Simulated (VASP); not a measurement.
A run of VASP 6.6.1 is set up as follows.

The input INCAR:

```
SYSTEM = TmF4
  ALGO = Normal
  EDIFF = 1E-8
  ENCUT = 600
  GGA = PE
  GGA_COMPAT = .FALSE.
  IBRION = 8
  ISIF = 2
  ISMEAR = -1
  LASPH = .TRUE.
  LCHARG = .FALSE.
  LMAXMIX = 6
  LREAL = .FALSE.
  LWAVE = .FALSE.
  NELM = 200
  NSW = 1
  PREC = Accurate
  SIGMA = 0.15
```

The input KPOINTS:

```
k-points
0
G
  10 10 10
  0 0 0
```

POSCAR

```
TmF4
1.0
   -2.5845939698      2.5845939698      2.5845939698
    2.5845939698     -2.5845939698      2.5845939698
    2.5845939698      2.5845939698     -2.5845939698
Tm F
1 4
Direct
    0.0000000000      0.0000000000      0.0000000000
    0.0000000000      0.0000000000      0.5000000000
    0.0000000000      0.5000000000      0.0000000000
    0.5000000000      0.0000000000      0.0000000000
    0.5000000000      0.5000000000      0.5000000000
```

Potentials or basis: VASP PAW PBE potentials, release 64 (Tm_3, F), 4f in core.

The run is started by

```sh
$ cat potpaw_PBE.64/Tm_3/POTCAR potpaw_PBE.64/F/POTCAR > POTCAR
$ mpirun -np 1 vasp_std > vasp.out
```

Task: What does it give for the highest phonon frequency at Γ, LO-TO splitting left out?

Result: 372 cm⁻¹.

Phonon frequencies in cm⁻¹ (negative: imaginary):
```
              q point                                        frequencies
(0.000, 0.000, 0.000)  0 0 0 8 8 152 152 152 262 262 262 280 372 372 372
```

Caveat: spin-orbit coupling is left out, which moves the levels of the heavy elements; the 4f electrons are frozen in the core, so they carry no moment and show no levels; the run has no spin polarisation. Spin polarisation is off, so any magnetic state and its effect on volume and gap are missing.

The PBE phonon run behind this took 12 min of wall time on one MPI rank of AMD EPYC 9R45 (Zen 5). The host was shared with other jobs, which can slow a run.
